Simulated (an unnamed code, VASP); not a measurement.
RbCl in VASP and in the unnamed code

```
Rb Cl
1.0
     0.00000    3.37215    3.37215
     3.37215    0.00000    3.37215
     3.37215    3.37215    0.00000
Rb Cl
1 1
Direct
  0.00000 0.00000 0.00000
  0.50000 0.50000 0.50000
```

Alike in both runs: task single point; functional PBEsol; k mesh 6 × 6 × 6; occupations gaussian, width 0.02 eV; no spin polarisation.

```csv
,VASP,unnamed code
version,VASP 6.6.1,unnamed code
potentials or method,"VASP PAW PBE potentials, release 64 (Rb_sv, Cl), cutoff 500 eV","scalar-relativistic, plane waves, PAW"
valence electrons in the cell,16,16
```

```csv
,VASP,unnamed code,unnamed code less VASP
gap on the k mesh at the Fermi level (eV),4.64,4.64,+0.003
least direct gap on the mesh (eV),4.64,4.64,+0.003
pressure (GPa),-1.2,-1.2,0.00
```

VASP's potentials were made for PBE, not for PBEsol.

Time and hardware:

- unnamed code: 2.5 s of wall time on 1 thread (processor not recorded), started by `dft run input.yaml --threads 1 --pin off --max-ram 1331MiB --backend cpu --events-out ev --progress --plain --runs-dir out`.

Each run was timed once on a shared host, so it is rough. A run may also have computed things that aren't shown. The unnamed code was a development build.
